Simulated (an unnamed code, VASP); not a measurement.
**Bi4Se3: VASP beside the unnamed code**

The input INCAR:

```
PREC = Accurate ; ENCUT = 600
EDIFF = 1E-7 ; ISMEAR = 0
SIGMA = 0.1 ; LREAL = F
LASPH = T ; NELM = 100
ALGO = Normal ; ISIF = 3
LWAVE = F ; LCHARG = F
GGA = PE ; IBRION = 2
NSW = 100 ; EDIFFG = -0.01
```

KPOINTS

```
Automatic mesh
0
Gamma
  6 6 6
```

Contents of POSCAR:

```
Bi4Se3
1.0
    6.1206108884      0.0000000000      0.0000000000
    0.0000000000      6.1206108884      0.0000000000
    0.0000000000      0.0000000000      6.1206108884
Bi Se
4 3
Direct
    0.5000000000      0.0000000000      0.0000000000
    0.0000000000      0.5000000000      0.0000000000
    0.0000000000      0.0000000000      0.5000000000
    0.0000000000      0.0000000000      0.0000000000
    0.0000000000      0.5000000000      0.5000000000
    0.5000000000      0.0000000000      0.5000000000
    0.5000000000      0.5000000000      0.0000000000
```

Input for the unnamed code:

```yaml
crystal:
  lattice:
    - [6.1206108884, 0.0, 0.0]
    - [0.0, 6.1206108884, 0.0]
    - [0.0, 0.0, 6.1206108884]
  atoms:
    - { symbol: Bi, position: [0.5, 0.0, 0.0] }
    - { symbol: Bi, position: [0.0, 0.5, 0.0] }
    - { symbol: Bi, position: [0.0, 0.0, 0.5] }
    - { symbol: Bi, position: [0.0, 0.0, 0.0] }
    - { symbol: Se, position: [0.0, 0.5, 0.5] }
    - { symbol: Se, position: [0.5, 0.0, 0.5] }
    - { symbol: Se, position: [0.5, 0.5, 0.0] }
basis:
  ecutwfc: 420
kpoints:
  mp_grid: { grid: [6, 6, 6] }
hamiltonian:
  xc: pbe
scf:
  occupations: { method: gaussian, width: 0.1 }
output:
  forces: true
  stress: true
  eigenvalues: true
  write_density: true
  write_potential: true
  elf: true
  volumetric_format: npy
relax:
  adjacent_minimum: "off"
  f_tol: 0.01
  max_steps: 80
  cell: { stress_tol: 0.05 }
```

Alike in both runs: task relaxation of cell and atoms; functional PBE; k mesh 6 × 6 × 6; occupations gaussian, width 0.1 eV; no spin polarisation.

|  | VASP | unnamed code |
| --- | --- | --- |
| version | VASP 6.6.1 | unnamed code |
| potentials or method | VASP PAW PBE potentials, release 64 (Bi_d, Se), cutoff 600 eV | scalar-relativistic, plane waves, PAW |
| valence electrons in the cell | 78 | 108 |

VASP gave:

| Quantity | Value |
| --- | --- |
| gap on the k mesh at the Fermi level, each at its own relaxed structure (eV) | none |
| relaxed volume (Å³/atom) | 32.86 |
| relaxed cell length with the largest relative difference (Å) | 6.127 |

**Question.** Estimate the unnamed code's values.

**Answer.** gap on the k mesh at the Fermi level, each at its own relaxed structure (eV): none; relaxed volume (Å³/atom): 32.83; relaxed cell length with the largest relative difference (Å): 6.125.

A gap of «none» marks a metal or a gap that the smearing closes. VASP's potentials hold 78 valence electrons a cell and the unnamed code's 108, so a difference there can come from the potentials and not from the codes.

Neither program's run includes spin-orbit coupling.

Time and hardware:

- unnamed code: 84 s of wall time on 1 thread of an Arm Neoverse V2, started by `dft run input.yaml --threads 1 --pin off --max-ram 2560MiB --backend cpu --events-out ev --progress --plain --runs-dir out`.

Each run was timed once on a host shared with other jobs, which can slow it. The unnamed code's time covers its whole relaxation, of 4 steps. The unnamed code was a development build.
